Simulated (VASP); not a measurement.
Write the native input for VASP 6.6.1 that does the following.

```yaml
Task: single point
Functional: PBE
Potentials_or_basis: VASP PAW PBE potentials, release 64 (Al, N)
Cutoff: 600 eV
k_mesh: 4 × 6 × 2
Occupations: gaussian, width 0.1 eV
Spin: collinear spin, ferromagnetic start
Starting_moments: "[0.0, 0.0, 0.0, 0.0, 0.0, 0.0, 1.0, 1.0, 1.0, 1.0] μB"
Dipole_correction: no
Further_INCAR_settings: ALGO = Normal; EDIFF = 1e-06; NBANDS = 34
```

The structure of Al3N2 lies in POSCAR:

```
Al3N2
1.0
    5.2637502438      0.0000000000      0.0000000000
    0.0000000000      2.7811990403      0.0000000000
   -0.7665201454      0.0000000000      7.9007604876
Al N
6 4
Direct
    0.7536847355      0.2500000000      0.9710817116
    0.2463152645      0.7500000000      0.0289182884
    0.4061499214      0.7500000000      0.7116897771
    0.8998664152      0.7500000000      0.6317480689
    0.5938500786      0.2500000000      0.2883102229
    0.1001335848      0.2500000000      0.3682519311
    0.3182755558      0.7500000000      0.2775443712
    0.8276002520      0.7500000000      0.3850605638
    0.1723997480      0.2500000000      0.6149394362
    0.6817244442      0.2500000000      0.7224556288
```

These files were run (other wordings do the same):

INCAR

```
SYSTEM = Al3N2
PREC = Accurate ; ENCUT = 600
EDIFF = 1E-6 ; ISMEAR = 0
SIGMA = 0.1 ; LREAL = .FALSE.
LASPH = .TRUE. ; NELM = 200
ALGO = Normal ; ISIF = 2
LWAVE = .FALSE. ; LCHARG = .FALSE.
ISPIN = 2 ; MAGMOM = 0 0 0 0 0 0 1 1 1 1
LORBIT = 11 ; GGA = PE
NBANDS = 34 ; GGA_COMPAT = .FALSE.
```

KPOINTS

```
Automatic mesh
0
G
  4 6 2
  0 0 0
```

Potentials or basis: VASP PAW PBE potentials, release 64 (Al, N).

Launch:

```bash
$ cat potpaw_PBE.64/Al/POTCAR potpaw_PBE.64/N/POTCAR > POTCAR
$ mpirun -np 1 vasp_std > vasp.out
```

Results of the run:

```yaml
Pressure: -0.3 GPa
Largest_force: 0.022 eV/Å
Band_gap_on_the_k_mesh: zero (filled and empty bands overlap)
Net_moment: 0.00 μB per cell
Valence_electrons_inside_the_program's_atomic_spheres: Al 0.78, 0.73 (each value once); N 3.81, 3.83 (each value once)
```

Caveat: the k points lie up to 0.40 Å⁻¹ apart, too coarse for converged energies and pressures of a metal.

Run time: 5.4 min on 1 thread of Oxide Virtual Turin-like Processor, on a shared host, peak memory 0.33 GiB.
